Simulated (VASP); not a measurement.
# B5Ru (F-43m) in VASP: further runs

B5Ru is run at these levels: PBE; tasks: single point, relaxation of cell and atoms.

Program: VASP 6.6.1. These are calculated values, not measurements. Logs are shortened: lines on timing, memory, paths and dates and some standing lists are left out, and cuts for length are marked.

## (1) The cell of the first run

It takes space group F-43m (No. 216, cubic). Conventional cell: a = 5.603 Å, b = 5.603 Å, c = 5.603 Å, α = 90.00°, β = 90.00°, γ = 90.00°. B (site symmetry 3m) has 9 B at 1.94 to 2.32 Å and 3 Ru at 2.33 Å within 2.6 Å. B (site symmetry -43m) has 12 B at 2.32 Å and 4 Ru at 2.43 Å within 3.1 Å. Ru (site symmetry -43m) has 16 B at 2.33 to 2.43 Å within 3.1 Å.

The cell was generated, and may not be a known phase.

## (2) Single point, PBE

File INCAR:

```
  ALGO = Normal
  EDIFF = 1E-6
  ENCUT = 500
  GGA = PE
  GGA_COMPAT = False
  ISIF = 2
  ISMEAR = 0
  LASPH = True
  LCHARG = False
  LREAL = False
  LWAVE = False
  NBANDS = 24
  NELM = 120
  PREC = Accurate
  SIGMA = 0.1
```

File KPOINTS:

```
k-points
0
Gamma
  12 12 12
```

File POSCAR:

```
B5Ru
1.0
    0.0000000000      2.8015462347      2.8015462347
    2.8015462347      0.0000000000      2.8015462347
    2.8015462347      2.8015462347      0.0000000000
B Ru
5 1
Direct
    0.6277539849      0.1167380453      0.6277539849
    0.6277539849      0.6277539849      0.6277539849
    0.1167380453      0.6277539849      0.6277539849
    0.6277539849      0.6277539849      0.1167380453
    0.0000000000      0.0000000000      0.0000000000
    0.2500000000      0.2500000000      0.2500000000
```

Potentials or basis: VASP PAW PBE potentials, release 64 (B, Ru_pv).

Started as:

```
> cat potpaw_PBE.64/B/POTCAR potpaw_PBE.64/Ru_pv/POTCAR > POTCAR
> mpirun -np 1 vasp_std > vasp.out
```

OUTCAR:

```text
EDIFF = 1E-6
   ENCUT = 500
   GGA = PE
   ISIF = 2
   ISMEAR = 0
   LASPH = True
   LREAL = False
   NELM = 120
   PREC = Accurate

 ion  position               nearest neighbor table
   1  0.628  0.117  0.628-   2 1.94   3 1.94   4 1.94   4 2.02   2 2.02   3 2.02   6 2.33   6 2.33
                             6 2.33
   2  0.628  0.628  0.628-   1 1.94   3 1.94   4 1.94   4 2.02   1 2.02   3 2.02   6 2.33   6 2.33
                             6 2.33
   3  0.117  0.628  0.628-   1 1.94   2 1.94   4 1.94   2 2.02   4 2.02   1 2.02   6 2.33   6 2.33
                             6 2.33
   4  0.628  0.628  0.117-   1 1.94   2 1.94   3 1.94   2 2.02   1 2.02   3 2.02   6 2.33   6 2.33
                             6 2.33
   5  0.000  0.000  0.000-   6 2.43   6 2.43   6 2.43   6 2.43
   6  0.250  0.250  0.250-   4 2.33   3 2.33   1 2.33   2 2.33   2 2.33   2 2.33   1 2.33   3 2.33
                             4 2.33   1 2.33   3 2.33   4 2.33   5 2.43   5 2.43   5 2.43   5 2.43

  LATTYP: Found a face centered cubic cell.
 ALAT       =     5.6030924694

  Lattice vectors:

 A1 = (   0.0000000000,   2.8015462347,   2.8015462347)
 A2 = (   2.8015462347,   0.0000000000,   2.8015462347)
 A3 = (   2.8015462347,   2.8015462347,   0.0000000000)

Analysis of symmetry for initial positions (statically):
=====================================================================
 Subroutine PRICEL returns:
 Original cell was already a primitive cell.

 Routine SETGRP: Setting up the symmetry group for a
 face centered cubic supercell.

 Subroutine GETGRP returns: Found 24 space group operations
 (whereof 24 operations were pure point group operations)
 out of a pool of 48 trial point group operations.

The static configuration has the point symmetry T_d .

Analysis of symmetry for dynamics (positions and initial velocities):
=====================================================================
 Subroutine PRICEL returns:
 Original cell was already a primitive cell.

 Routine SETGRP: Setting up the symmetry group for a
 face centered cubic supercell.

 Subroutine GETGRP returns: Found 24 space group operations
 (whereof 24 operations were pure point group operations)
 out of a pool of 48 trial point group operations.

The dynamic configuration has the point symmetry T_d .

 Subroutine INISYM returns: Found 24 space group operations
 (whereof 24 operations are pure point group operations),
 and found     1 'primitive' translations

----------------------------------------------------------------------------------------

                                     Primitive cell

  volume of cell :      43.9768

  direct lattice vectors                    reciprocal lattice vectors
     0.000000000  2.801546235  2.801546235    -0.178472871  0.178472871  0.178472871
     2.801546235  0.000000000  2.801546235     0.178472871 -0.178472871  0.178472871
     2.801546235  2.801546235  0.000000000     0.178472871  0.178472871 -0.178472871

  length of vectors
     3.961984681  3.961984681  3.961984681     0.309124081  0.309124081  0.309124081

  position of ions in fractional coordinates (direct lattice)
     0.627753985  0.116738045  0.627753985
     0.627753985  0.627753985  0.627753985
     0.116738045  0.627753985  0.627753985
     0.627753985  0.627753985  0.116738045
     0.000000000  0.000000000  0.000000000
     0.250000000  0.250000000  0.250000000

  ion indices of the primitive-cell ions
   primitive index   ion index
                 1           1
                 2           2
                 3           3
                 4           4
                 5           5
                 6           6

----------------------------------------------------------------------------------------

 KPOINTS: k-points

Automatic generation of k-mesh.
 Grid dimensions read from file:
 generate k-points for:   12   12   12

 Generating k-lattice:

  Cartesian coordinates                     Fractional coordinates (reciprocal lattice)
    -0.014872739  0.014872739  0.014872739     0.083333333  0.000000000  0.000000000
     0.014872739 -0.014872739  0.014872739     0.000000000  0.083333333  0.000000000
     0.014872739  0.014872739 -0.014872739     0.000000000  0.000000000  0.083333333

  Length of vectors
     0.025760340  0.025760340  0.025760340

  Shift w.r.t. Gamma in fractional coordinates (k-lattice)
     0.000000000  0.000000000  0.000000000

 Subroutine IBZKPT returns following result:
 ===========================================

 Found     72 irreducible k-points:

 Following reciprocal coordinates:
            Coordinates               Weight
  0.000000  0.000000  0.000000      1.000000
  0.083333  0.000000  0.000000      8.000000
  0.166667  0.000000  0.000000      8.000000
  0.250000  0.000000  0.000000      8.000000
  0.333333  0.000000  0.000000      8.000000
  0.416667  0.000000  0.000000      8.000000
[... 16 lines left out ...]
  0.500000  0.166667  0.000000     24.000000
 -0.416667  0.166667  0.000000     24.000000
 [... further k-points ...]
   k-points           NKPTS =     72   k-points in BZ     NKDIM =     72   number of bands    NBANDS=     24
   number of dos      NEDOS =    301   number of ions     NIONS =      6
   total plane-waves  NPLWV =  27000
   dimension x,y,z NGX =    30 NGY =   30 NGZ =   30
   dimension x,y,z NGXF=    60 NGYF=   60 NGZF=   60
   ions per type =               5   1
   NGX,Y,Z   is equivalent  to a cutoff of  12.59, 12.59, 12.59 a.u.
   NGXF,Y,Z  is equivalent  to a cutoff of  25.18, 25.18, 25.18 a.u.
 SYSTEM =  unknown system
   PREC   = accura    normal or accurate (medium, high low for compatibility)
   ISTART =      0    job   : 0-new  1-cont  2-samecut
   ICHARG =      2    charge: 1-file 2-atom 10-const
   ISPIN  =      1    spin polarized calculation?
   LNONCOLLINEAR =      F non collinear calculations
   LSORBIT =      F    spin-orbit coupling
   LASPH  =      T    aspherical Exc in radial PAW
   ENCUT  =  500.0 eV  36.75 Ry    6.06 a.u.   7.22  7.22  7.22*2*pi/ulx,y,z
   NELM   =    120;   NELMIN=  2; NELMDL= -5     # of ELM steps
   EDIFF  = 0.1E-05   stopping-criterion for ELM
   LREAL  =      F    real-space projection
   EDIFFG = 0.1E-04   stopping-criterion for IOM
   NSW    =      0    number of steps for IOM
   IBRION =     -1    ionic relax: 0-MD 1-quasi-New 2-CG
   NFREE  =      0    steps in history (QN), initial steepest desc. (CG)
   ISIF   =      2    stress and relaxation
   ISYM   =      2    0-nonsym 1-usesym 2-fastsym
   POTIM  = 0.5000    time-step for ionic-motion
   TEBEG  =    0.0;   TEEND  =   0.0 temperature during run
   PSTRESS=    0.0 pullay stress
   NELECT =      29.0000    total number of electrons
   NUPDOWN=      -1.0000    fix difference up-down
   EMIN   =  10.00;   EMAX   =-10.00  energy-range for DOS
   EFERMI =   0.00;   METHOD = LEGACY
   ISMEAR =     0;   SIGMA  =   0.10  broadening in eV -4-tet -1-fermi 0-gaus
   EFERMI_NEDOS =   21; number of points for ismear=-14 and -15
   IALGO  =     38    algorithm
   IMIX   =      4    mixing-type and parameters
     AMIX     =   0.40;   BMIX     =  1.00
     AMIX_MAG =   1.60;   BMIX_MAG =  1.00
  volume/ion in A,a.u.               =       7.33        49.46
  Fermi-wavevector in a.u.,A,eV,Ry     =   1.424950  2.692766 27.626402  2.030483
  Thomas-Fermi vector in A             =   2.545387
   LORBIT       =      0    0 simple, 1 ext, 2 COOP (PROOUT), +10 PAW based schemes
   GGA     = PE    functional components
   LHFCALC =     F    Hartree Fock is set to
   AEXX    =    0.0000 exact exchange contribution
   IVDW    =     0    specifies the selected vdW correction
   LEPSILON=     F    determine dielectric tensor
   LRPA    =     F    only Hartree local field effects (RPA)
 non-spin polarized calculation
 Gauss-broadening in eV      SIGMA  =   0.10
  energy-cutoff  :      500.00
  volume of cell :       43.98
 maximum number of plane-waves:      1139
 NGX is ok and might be reduce to    30

 number of electron      29.0000002 magnetization

 Free energy of the ion-electron system (eV)
  ---------------------------------------------------
  ext. energy  EPLUGINS =         0.00000000
  ---------------------------------------------------
  free energy    TOTEN  =       -37.31146508 eV

  energy without entropy =      -37.29896998  energy(sigma->0) =      -37.30521753

 E-fermi :  12.0745     XC(G=0): -13.2724

 val. band max:       12.0651702917   @ k =   0.5000   0.3333   0.1667
 cond. band min:      12.0958803455   @ k =  -0.2500   0.2500   0.0833
 fundamental gap:      0.0307100538
 Fermi energy:        12.0744905113

 k-point     1 :       0.0000    0.0000    0.0000
  band No.  band energies     occupation
      1     -32.5845      2.00000
      2     -32.5845      2.00000
      3     -32.5845      2.00000
      4      -5.4882      2.00000
      5       2.3395      2.00000
      6       3.0670      2.00000
[... 16 lines left out ...]
     23      21.1543      0.00000
     24      21.1543      0.00000

 k-point     2 :       0.0833    0.0000    0.0000
  band No.  band energies     occupation
      1     -32.5861      2.00000
      2     -32.5848      2.00000
      3     -32.5848      2.00000
      4      -5.4012      2.00000
      5       2.0352      2.00000
      6       3.0219      2.00000
[... 16 lines left out ...]
     23      20.9483      0.00000
     24      20.9492      0.00000

 k-point     3 :       0.1667    0.0000    0.0000
  band No.  band energies     occupation
      1     -32.5903      2.00000
      2     -32.5856      2.00000
      3     -32.5856      2.00000
      4      -5.1431      2.00000
      5       1.2942      2.00000
      6       2.8970      2.00000
[... 16 lines left out ...]
     23      20.2681      0.00000
     24      20.2681      0.00000
[... 514 lines left out ...]
 k-point    23 :       0.5000    0.1667    0.0000
  band No.  band energies     occupation
      1     -32.6053      2.00000
      2     -32.5920      2.00000
      3     -32.5900      2.00000
      4      -3.0508      2.00000
      5      -1.5766      2.00000
      6       1.0919      2.00000
[... 16 lines left out ...]
     23      18.2796      0.00000
     24      18.6962      0.00000

 k-point    24 :      -0.4167    0.1667    0.0000
  band No.  band energies     occupation
      1     -32.6055      2.00000
      2     -32.5927      2.00000
      3     -32.5896      2.00000
      4      -2.8799      2.00000
      5      -1.7647      2.00000
      6       0.9816      2.00000
[... 16 lines left out ...]
     23      18.4150      0.00000
     24      18.7811      0.00000

 [... further k-points ...]

------------------------ aborting loop because EDIFF is reached ----------------------------------------

  FORCE on cell =-STRESS in cart. coord.  units (eV):
  Direction    XX          YY          ZZ          XY          YZ          ZX
  --------------------------------------------------------------------------------------
  -------------------------------------------------------------------------------------
  Total        0.0047138      0.0047138      0.0047138      0.0000000     -0.0000000      0.0000000
  in kB        0.1717337      0.1717337      0.1717337      0.0000000     -0.0000000      0.0000000
  external PRESSURE =       0.1717337 kB  Pullay stress =       0.0000000 kB

 VOLUME and BASIS-vectors are now :
 -----------------------------------------------------------------------------
  energy-cutoff  :      500.00
  volume of cell :       43.98
      direct lattice vectors                 reciprocal lattice vectors
     0.000000000  2.801546235  2.801546235    -0.178472871  0.178472871  0.178472871
     2.801546235  0.000000000  2.801546235     0.178472871 -0.178472871  0.178472871
     2.801546235  2.801546235  0.000000000     0.178472871  0.178472871 -0.178472871

 POSITION                                       TOTAL-FORCE (eV/Angst)
 -----------------------------------------------------------------------------------
      2.08573      3.51736      2.08573        -0.001205      0.001205     -0.001205
      3.51736      3.51736      3.51736         0.001205      0.001205      0.001205
      3.51736      2.08573      2.08573         0.001205     -0.001205     -0.001205
      2.08573      2.08573      3.51736        -0.001205     -0.001205      0.001205
      0.00000      0.00000      0.00000         0.000000      0.000000      0.000000
      1.40077      1.40077      1.40077         0.000000      0.000000      0.000000
 -----------------------------------------------------------------------------------
    total drift:                               -0.000000     -0.000000     -0.000000

  FREE ENERGIE OF THE ION-ELECTRON SYSTEM (eV)
  ---------------------------------------------------
  free  energy   TOTEN  =       -37.3114650793 eV

  energy  without entropy=      -37.2989699814  energy(sigma->0) =      -37.30521753
```

It took 64 s on 1 thread of Intel Xeon 8481C, shared host; peak memory 0.21 GiB.

What came out:

| Quantity | Value |
| --- | --- |
| Free energy | -37.3115 eV |
| Pressure | 0.0 GPa |
| Band gap on the k mesh | zero (an odd number of electrons rules out a gap without spin polarisation) |

Forces on the atoms (eV/Å):
```
B   -0.001  0.001 -0.001
B    0.001  0.001  0.001
B    0.001 -0.001 -0.001
B   -0.001 -0.001  0.001
B    0.000  0.000  0.000
Ru   0.000  0.000  0.000
```

Caveat: an odd number of electrons without spin polarisation forces a metal; a magnetic or distorted state may lie lower.

## (3) Relaxation of cell and atoms, PBE

File INCAR:

```
PREC     = Accurate       # precision mode
ENCUT    = 500            # plane-wave cutoff, eV
EDIFF    = 1E-7           # SCF threshold, eV
ISMEAR   = 0              # smearing method
SIGMA    = 0.1            # smearing width, eV
LREAL    = F              # projectors in reciprocal space
LASPH    = T              # aspherical terms in the spheres
NELM     = 120            # most SCF steps
ALGO     = Normal         # electronic algorithm
ISIF     = 3              # what is computed and relaxed
LWAVE    = F              # write WAVECAR
LCHARG   = F              # write CHGCAR
GGA      = PE             # functional
IBRION   = 2              # ionic algorithm
NSW      = 100            # ionic steps
EDIFFG   = -0.01          # ionic threshold
GGA_COMPAT= F            
NELMIN   = 4
```

File KPOINTS:

```
Automatic mesh
0
Gamma
  12 12 12
```

File POSCAR:

```
B5Ru
1.0
    0.0000000000      2.8028051014      2.8028051014
    2.8028051014      0.0000000000      2.8028051014
    2.8028051014      2.8028051014      0.0000000000
B Ru
5 1
Direct
    0.6274582671      0.1176251987      0.6274582671
    0.6274582671      0.6274582671      0.6274582671
    0.1176251987      0.6274582671      0.6274582671
    0.6274582671      0.6274582671      0.1176251987
    0.0000000000      0.0000000000      0.0000000000
    0.2500000000      0.2500000000      0.2500000000
```

Potentials or basis: VASP PAW PBE potentials, release 64 (B, Ru_pv).

Started as:

```
> cat potpaw_PBE.64/B/POTCAR potpaw_PBE.64/Ru_pv/POTCAR > POTCAR
> mpirun -np 1 vasp_std > vasp.out
```

Run time: 2.5 min. Hardware: 1 thread of Intel Xeon 8481C, shared host; peak memory 0.21 GiB.

The run converged. Its results:

```yaml
Free_energy: -37.3115 eV
Relaxed_volume: 7.33 Å³/atom
Relaxed_cell: a = 3.962 Å, b = 3.962 Å, c = 3.962 Å, α = 60.00°, β = 60.00°, γ = 60.00°
Space_group_after_relaxing_to_0.1_Å: F-43m (No. 216)
Energy_gained_by_relaxing: 0.0 meV/atom
Ionic_steps: 4
Pressure_after_relaxing: 0.0 GPa
Largest_force_after_relaxing: 0.004 eV/Å
Band_gap_on_the_k_mesh: zero (an odd number of electrons rules out a gap without spin polarisation)
```

Forces on the atoms (eV/Å):
```
B   -0.002  0.002 -0.002
B    0.002  0.002  0.002
B    0.002 -0.002 -0.002
B   -0.002 -0.002  0.002
B    0.000  0.000  0.000
Ru   0.000  0.000  0.000
```

Step by step:
```
step  energy change (eV)  largest force (eV/Å)  pressure (GPa)  volume (Å³)
   1              0.0000                0.0332           -0.36        44.04
   2             -0.0002                0.0163            0.32        43.93
   3             -0.0002                0.0194            0.19        43.95
   4             -0.0003                0.0038            0.05        43.97
```

Final structure:
```yaml
crystal:
  lattice:
    - [0.00000, 2.80146, 2.80146]
    - [2.80146, 0.00000, 2.80146]
    - [2.80146, 2.80146, 0.00000]
  atoms:
    - { symbol: B, position: [0.62774, 0.11679, 0.62774] }
    - { symbol: B, position: [0.62774, 0.62774, 0.62774] }
    - { symbol: B, position: [0.11679, 0.62774, 0.62774] }
    - { symbol: B, position: [0.62774, 0.62774, 0.11679] }
    - { symbol: B, position: [0.00000, 0.00000, 0.00000] }
    - { symbol: Ru, position: [0.25000, 0.25000, 0.25000] }
```

Levels at points of the mesh, in eV from the Fermi level:
```csv
k point,band 10,band 11,band 12,band 13,band 14,band 15,band 16,band 17,band 18
"(0.00, 0.00, 0.00)",-7.09,-4.49,-4.49,-4.49,-4.00,0.87,0.87,0.87,1.78
"(0.50, 0.00, 0.00)",-6.24,-5.15,-4.86,-4.86,0.17,0.37,0.37,0.81,2.60
"(0.50, 0.50, 0.00)",-5.43,-4.59,-4.59,-3.47,-1.19,0.81,1.37,1.59,1.59
```

Caveat: an odd number of electrons without spin polarisation forces a metal; a magnetic or distorted state may lie lower.

## (4) Single point, PBE

File INCAR:

```
  ALGO = Normal
  EDIFF = 1E-6
  ENCUT = 500
  GGA = PE
  GGA_COMPAT = False
  ISIF = 2
  ISMEAR = 0
  LASPH = True
  LCHARG = False
  LREAL = False
  LWAVE = False
  NBANDS = 24
  NELM = 120
  PREC = Accurate
  SIGMA = 0.1
```

File KPOINTS:

```
k-points
0
Gamma
  6 6 6
```

File POSCAR:

```
B5Ru
1.0
    0.0000000000      2.8028051014      2.8028051014
    2.8028051014      0.0000000000      2.8028051014
    2.8028051014      2.8028051014      0.0000000000
B Ru
5 1
Direct
    0.3725417329      0.3725417329      0.3725417329
    0.3725417329      0.3725417329      0.8823748013
    0.3725417329      0.8823748013      0.3725417329
    0.8823748013      0.3725417329      0.3725417329
    0.0000000000      0.0000000000      0.0000000000
    0.7500000000      0.7500000000      0.7500000000
```

Started as:

```
> cat potpaw_PBE.64/B/POTCAR potpaw_PBE.64/Ru_pv/POTCAR > POTCAR
> mpirun -np 1 vasp_std > vasp.out
```

It took 14 s on 1 thread of Intel Xeon 8481C, shared host; peak memory 0.17 GiB.

The run converged. Its results:

| Item | Value |
| --- | --- |
| Free energy | -37.2999 eV |
| Pressure | -0.1 GPa |
| Largest force | 0.004 eV/Å |
| Band gap on the k mesh | zero (an odd number of electrons rules out a gap without spin polarisation) |

Forces in eV/Å, atoms in the order of the input:
```
B   -0.002 -0.002 -0.002
B    0.002  0.002 -0.002
B    0.002 -0.002  0.002
B   -0.002  0.002  0.002
B    0.000  0.000  0.000
Ru   0.000  0.000  0.000
```

Levels at points of the mesh, in eV from the Fermi level:
| k point | band 10 | band 11 | band 12 | band 13 | band 14 | band 15 | band 16 | band 17 | band 18 | band 19 |
| --- | --- | --- | --- | --- | --- | --- | --- | --- | --- | --- |
| (0.00, 0.00, 0.00) | -7.05 | -4.44 | -4.44 | -4.44 | -3.96 | 0.89 | 0.89 | 0.89 | 1.79 | 1.79 |
| (0.50, 0.00, 0.00) | -6.22 | -5.12 | -4.83 | -4.83 | 0.19 | 0.41 | 0.41 | 0.83 | 2.63 | 2.63 |
| (0.50, 0.50, 0.00) | -5.39 | -4.57 | -4.57 | -3.43 | -1.18 | 0.82 | 1.40 | 1.63 | 1.63 | 3.52 |

Caveat: an odd number of electrons without spin polarisation forces a metal; a magnetic or distorted state may lie lower.

## (5) Overview

| task | cell | k mesh | gap on the mesh (eV) | pressure (GPa) |
| --- | --- | --- | --- | --- |
| single point | a = 3.962 Å, angles 60.0°, 6 atoms, atomic positions A | 12 × 12 × 12 | none | 0.0 |
| relaxation of cell and atoms | relaxed from a = 3.964 Å, angles 60.0°, 6 atoms, atomic positions B | 12 × 12 × 12 | none | 0.0 |
| single point | a = 3.964 Å, angles 60.0°, 6 atoms, atomic positions B | 6 × 6 × 6 | none | -0.1 |

Alike in all rows: level PBE; potentials or basis VASP PAW PBE potentials, release 64 (B, Ru_pv); no spin polarisation; cutoff (eV) 500; smearing gaussian 0.1 eV.

Caveats: an odd number of electrons without spin polarisation forces a metal; a magnetic or distorted state may lie lower.

Absolute energies hang on the potentials; compare differences alone.

The gap in the log of VASP goes by the Fermi energy; the results here count the filled bands.